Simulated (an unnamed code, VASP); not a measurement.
**MoSeS: VASP beside the unnamed code**

The input INCAR:

```
PREC = Accurate
ENCUT = 400
EDIFF = 1E-6
ISMEAR = 0
SIGMA = 0.04
LREAL = F
LASPH = T
NELM = 120
ALGO = Normal
ISIF = 2
LWAVE = F
LCHARG = F
LDIPOL = T
IDIPOL = 3
DIPOL = 0.5 0.5 0.374
GGA = PS
IVDW = 13
NBANDS = 20
GGA_COMPAT = F
NELMDL = -8
```

KPOINTS

```
Automatic mesh
0
Gamma
  12 12 1
```

The input POSCAR:

```
MoSeS
1.0
    3.1854286132      0.0000000000      0.0000000000
   -1.5927143066      2.7586621010      0.0000000000
    0.0000000000      0.0000000000     24.6000000000
S Mo Se
1 1 1
Direct
    0.6666666667      0.3333333333      0.3097301610
    0.3333333333      0.6666666667      0.3718142747
    0.6666666667      0.3333333333      0.4409869808
```

Input for the unnamed code:

```yaml
crystal:
  lattice:
    - [3.1854286132, 0.0, 0.0]
    - [-1.5927143066, 2.758662101, 0.0]
    - [0.0, 0.0, 24.6]
  atoms:
    - { symbol: S, position: [0.6666666667, 0.3333333333, 0.309730161] }
    - { symbol: Mo, position: [0.3333333333, 0.6666666667, 0.3718142747] }
    - { symbol: Se, position: [0.6666666667, 0.3333333333, 0.4409869808] }
basis:
  ecutwfc: 420
kpoints:
  mp_grid: { grid: [12, 12, 1] }
hamiltonian:
  xc: pbesol
  dispersion: d4
  pseudopotentials: { kind: paw, paw: { folder: soft_1 } }
scf:
  occupations: { method: gaussian, width: 0.04 }
  n_extra_bands: 7
  max_iter: 160
output:
  forces: true
  eigenvalues: true
  write_density: true
  write_potential: true
  elf: true
  volumetric_format: npy
efield:
  axis: 3
  dipole_correction: true
```

Alike in both runs: task single point; functional PBEsol; dispersion D4; k mesh 12 × 12 × 1; occupations gaussian, width 0.04 eV; no spin polarisation.

|  | VASP | unnamed code |
| --- | --- | --- |
| version | VASP 6.6.1 | unnamed code |
| potentials or method | VASP PAW PBE potentials, release 64 (S, Mo_sv, Se), cutoff 400 eV | scalar-relativistic, plane waves, PAW |
| valence electrons in the cell | 26 | 36 |

```csv
,VASP,unnamed code,unnamed code less VASP
gap on the k mesh at the Fermi level (eV),1.74,1.73,-0.003
least direct gap on the mesh (eV),1.76,1.76,-0.002
rms of the force components (eV/Å),0.018,0.007,-0.0105
```

VASP's potentials were made for PBE, not for PBEsol, and the unnamed code warns of the same on its side. Atom by atom the forces differ by 0.022 eV/Å (rms over components). VASP's potentials hold 26 valence electrons a cell and the unnamed code's 36, so a difference there can come from the potentials and not from the codes.

Run times:

- unnamed code: 6 s of wall time on 2 threads of an AMD EPYC 7R32 (Zen 2), started by `dft run input.yaml --threads 2 --pin off --max-ram 5120MiB --backend cpu --events-out ev --progress --plain --runs-dir out`.

Each run was timed once on a host shared with other jobs, which can slow it. A run may also have computed things that aren't shown. The unnamed code was a development build. These times show the scale of the cost.
